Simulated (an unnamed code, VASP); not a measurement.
# Hf4O3: VASP beside the unnamed code

The input INCAR:

```
SYSTEM = Hf4O3
  PREC = Accurate
  ENCUT = 600
  EDIFF = 1E-6
  ISMEAR = 0
  SIGMA = 0.1
  LREAL = .False.
  LASPH = .True.
  NELM = 80
  ALGO = Normal
  ISIF = 3
  LWAVE = .False.
  LCHARG = .False.
  GGA = PE
  IBRION = 2
  NSW = 100
  EDIFFG = -0.01
```

Contents of KPOINTS:

```
Automatic mesh
0
Gamma
  6 6 6
  0 0 0
```

File POSCAR:

```
Hf4O3
1.0
    4.9687833713      0.0000000000      0.0000000000
    0.0000000000      4.9687833713      0.0000000000
    0.0000000000      0.0000000000      4.7784275400
Hf O
4 3
Direct
    0.7546731578      0.7546731578      0.7430260846
    0.2453268422      0.2453268422      0.7430260846
    0.7546731578      0.2453268422      0.2569739154
    0.2453268422      0.7546731578      0.2569739154
    0.5000000000      0.0000000000      0.5000000000
    0.0000000000      0.5000000000      0.5000000000
    0.5000000000      0.5000000000      0.5000000000
```

Input for the unnamed code:

```yaml
crystal:
  lattice:
    - [4.9687833713, 0.0, 0.0]
    - [0.0, 4.9687833713, 0.0]
    - [0.0, 0.0, 4.77842754]
  atoms:
    - { symbol: Hf, position: [0.7546731578, 0.7546731578, 0.7430260846] }
    - { symbol: Hf, position: [0.2453268422, 0.2453268422, 0.7430260846] }
    - { symbol: Hf, position: [0.7546731578, 0.2453268422, 0.2569739154] }
    - { symbol: Hf, position: [0.2453268422, 0.7546731578, 0.2569739154] }
    - { symbol: O, position: [0.5, 0.0, 0.5] }
    - { symbol: O, position: [0.0, 0.5, 0.5] }
    - { symbol: O, position: [0.5, 0.5, 0.5] }
basis:
  ecutwfc: 420
kpoints:
  mp_grid: { grid: [6, 6, 6] }
hamiltonian:
  xc: pbe
scf:
  occupations: { method: gaussian, width: 0.1 }
output:
  forces: true
  stress: true
  eigenvalues: true
relax:
  adjacent_minimum: "off"
  f_tol: 0.01
  max_steps: 80
  cell: { stress_tol: 0.05 }
```

Alike in both runs: task relaxation of cell and atoms; functional PBE; k mesh 6 × 6 × 6; occupations gaussian, width 0.1 eV; no spin polarisation.

|  | VASP | unnamed code |
| --- | --- | --- |
| version | VASP 6.6.1 | unnamed code |
| potentials or method | VASP PAW PBE potentials, release 64 (Hf_pv, O) | scalar-relativistic, plane waves, PAW |
| plane-wave cutoff (eV) | 600 | 420 |
| valence electrons in the cell | 58 | 122 |

|  | VASP | unnamed code | unnamed code less VASP |
| --- | --- | --- | --- |
| gap on the k mesh at the Fermi level, each at its own relaxed structure (eV) | none | none | - |
| relaxed volume (Å³/atom) | 16.71 | 16.87 | +0.165 |
| relaxed length of the cell vector where the two differ most in proportion (Å) | 4.764 | 4.781 | +0.0174 |

A gap of «none» marks a metal or a gap that the smearing closes. VASP's potentials hold 58 valence electrons a cell and the unnamed code's 122, so a difference there can come from the potentials and not from the codes.

Spin-orbit coupling is off throughout.

Run times:

- unnamed code: 191 s of wall time on 1 thread of an Arm Neoverse V2, started by `dft run input.yaml --threads 1 --pin off --max-ram 2560MiB --backend cpu --events-out ev --progress --plain --runs-dir out`.

Each time is that of a single run on a shared host, so it is rough. The unnamed code's time covers its whole relaxation, of 4 steps. The unnamed code was a development build.
